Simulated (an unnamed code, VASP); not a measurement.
# One calculation of Ru, two programs

The input INCAR:

```
SYSTEM = Ru
  PREC = Accurate
  ENCUT = 500
  EDIFF = 1E-7
  ISMEAR = -1
  SIGMA = 0.08
  LREAL = .False.
  LASPH = .True.
  NELM = 120
  ALGO = Normal
  ISIF = 3
  LWAVE = .False.
  LCHARG = .False.
  IBRION = 2
  NSW = 60
  EDIFFG = -0.005
  GGA_COMPAT = .False.
  NELMIN = 4
```

The input KPOINTS:

```
Automatic mesh
0
Gamma
  18 18 10
  0 0 0
```

File POSCAR:

```
Ru
1.0
    2.6522790320      0.0000000000      0.0000000000
   -1.3261395160      2.2969410196      0.0000000000
    0.0000000000      0.0000000000      4.2966920318
Ru
2
Direct
    0.3333333333      0.6666666667      0.2500000000
    0.6666666667      0.3333333333      0.7500000000
```

Input for the unnamed code:

```yaml
crystal:
  lattice:
    - [2.652279032, 0.0, 0.0]
    - [-1.326139516, 2.2969410196, 0.0]
    - [0.0, 0.0, 4.2966920318]
  atoms:
    - { symbol: Ru, position: [0.3333333333, 0.6666666667, 0.25] }
    - { symbol: Ru, position: [0.6666666667, 0.3333333333, 0.75] }
kpoints:
  mp_grid: { grid: [18, 18, 10] }
scf:
  occupations: { method: fermi_dirac, width: 0.08 }
hamiltonian:
  xc: lda
  pseudopotentials: { kind: paw }
output:
  forces: true
  stress: true
relax:
  f_tol: 0.005
  max_steps: 40
  cell: {}
```

Alike in both runs: task relaxation of cell and atoms; functional LDA; k mesh 18 × 18 × 10; occupations fermi-dirac, width 0.08 eV; no spin polarisation.

```csv
,VASP,unnamed code
version,VASP 6.6.1,unnamed code
potentials or method,"VASP PAW LDA potentials, release 64 (Ru_pv)","PAW with the unnamed code's default frozen-core files, scalar-relativistic"
plane-wave cutoff (eV),500,420
valence electrons in the cell,28,32
```

|  | VASP | unnamed code | unnamed code less VASP |
| --- | --- | --- | --- |
| relaxed volume (Å³/atom) | 13.13 | 13.09 | -0.037 |
| relaxed length of the cell vector where the two differ most in proportion (Å) | 2.677 | 2.674 | -0.0025 |

LDA's correlation is that of Perdew and Zunger in VASP and of Perdew and Wang (1992) in the unnamed code. VASP's potentials hold 28 valence electrons a cell and the unnamed code's 32, so a difference there can come from the potentials and not from the codes.

Time and hardware:

- unnamed code: 35 s of wall time on 1 thread of an Arm Neoverse V1, started by `dft run input.yaml --threads 1 --pin off --max-ram 2048MiB --backend cpu --events-out ev --progress --plain --runs-dir out`.

Each time is that of a single run on a shared host, so it is rough. The unnamed code's time covers its whole relaxation, of 6 steps. The unnamed code was a development build. These times show the scale of the cost.
